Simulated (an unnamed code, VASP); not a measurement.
SiO2 in VASP and in the unnamed code

File INCAR:

```
PREC     = Accurate       # precision mode
ENCUT    = 520            # plane-wave cutoff, eV
EDIFF    = 1E-6           # SCF threshold, eV
ISMEAR   = 0              # smearing method
SIGMA    = 0.02           # smearing width, eV
LREAL    = F              # projectors in reciprocal space
LASPH    = T              # aspherical terms in the spheres
NELM     = 60             # most SCF steps
ALGO     = Normal         # electronic algorithm
ISIF     = 2              # what is computed and relaxed
LWAVE    = F              # write WAVECAR
LCHARG   = T              # write CHGCAR
GGA      = CA             # functional
LELF     = T              # ELF
LVHAR    = T            
NBANDS   = 44             # bands
```

The input KPOINTS:

```
Automatic mesh
0
Gamma
  6 6 4
```

POSCAR

```
SiO2
1.0
    5.0225709136      0.0000000000      0.0000000000
    0.0000000000      5.0225709136      0.0000000000
    0.0000000000      0.0000000000      6.9814752993
Si O
4 8
Direct
    0.2039021899      0.2039021899      0.0000000000
    0.2960978101      0.7039021899      0.7500000000
    0.7039021899      0.2960978101      0.2500000000
    0.7960978101      0.7960978101      0.5000000000
    0.5966851097      0.7405697077      0.6756300112
    0.4033148903      0.2594302923      0.1756300112
    0.7405697077      0.5966851097      0.3243699888
    0.2405697077      0.9033148903      0.9256300112
    0.2594302923      0.4033148903      0.8243699888
    0.0966851097      0.7594302923      0.5743699888
    0.9033148903      0.2405697077      0.0743699888
    0.7594302923      0.0966851097      0.4256300112
```

Input for the unnamed code:

```yaml
crystal:
  lattice:
    - [5.0225709136, 0.0, 0.0]
    - [0.0, 5.0225709136, 0.0]
    - [0.0, 0.0, 6.9814752993]
  atoms:
    - { symbol: Si, position: [0.2039021899, 0.2039021899, 0.0] }
    - { symbol: Si, position: [0.2960978101, 0.7039021899, 0.75] }
    - { symbol: Si, position: [0.7039021899, 0.2960978101, 0.25] }
    - { symbol: Si, position: [0.7960978101, 0.7960978101, 0.5] }
    - { symbol: O, position: [0.5966851097, 0.7405697077, 0.6756300112] }
    - { symbol: O, position: [0.4033148903, 0.2594302923, 0.1756300112] }
    - { symbol: O, position: [0.7405697077, 0.5966851097, 0.3243699888] }
    - { symbol: O, position: [0.2405697077, 0.9033148903, 0.9256300112] }
    - { symbol: O, position: [0.2594302923, 0.4033148903, 0.8243699888] }
    - { symbol: O, position: [0.0966851097, 0.7594302923, 0.5743699888] }
    - { symbol: O, position: [0.9033148903, 0.2405697077, 0.0743699888] }
    - { symbol: O, position: [0.7594302923, 0.0966851097, 0.4256300112] }
basis:
  ecutwfc: 420
kpoints:
  mp_grid: { grid: [6, 6, 4] }
  band_path: { path: [VBM, CBM], npoints: 2 }
hamiltonian:
  xc: lda
scf:
  occupations: { method: gaussian, width: 0.02 }
output:
  forces: true
  stress: true
  eigenvalues: true
checkpoint:
  read: start.run
  write: ck
  compress: false
  write_wavefunctions: false
  write_every: 100000
```

Alike in both runs: task single point; functional LDA; k mesh 6 × 6 × 4; occupations gaussian, width 0.02 eV; no spin polarisation.

|  | VASP | unnamed code |
| --- | --- | --- |
| version | VASP 6.6.1 | unnamed code |
| potentials or method | VASP PAW LDA potentials, release 64 (Si, O) | scalar-relativistic, plane waves, PAW |
| plane-wave cutoff (eV) | 520 | 420 |
| valence electrons in the cell | 64 | 64 |

```tsv
	VASP	unnamed code	unnamed code less VASP
gap on the k mesh at the Fermi level (eV)	5.47	5.47	0.000
least direct gap on the mesh (eV)	5.47	5.47	0.000
pressure (GPa)	0.0	-0.5	-0.55
traceless stress, the component that is largest in VASP (GPa)	0.14	0.17	+0.029
rms of the force components (eV/Å)	0.013	0.004	-0.0087
```

LDA's correlation is that of Perdew and Zunger in VASP and of Perdew and Wang (1992) in the unnamed code. Atom by atom the forces differ by 0.013 eV/Å (rms over components).

Cost of the runs:

- unnamed code: 13 s of wall time on 2 threads of a virtual AMD Turin (Zen 5), started by `dft run input.yaml --threads 2 --pin off --max-ram 5120MiB --backend cpu --events-out ev --progress --plain --runs-dir out`.

Each run was timed once on a shared host, so it is rough. A time includes anything else that the run computed. The unnamed code was a development build.
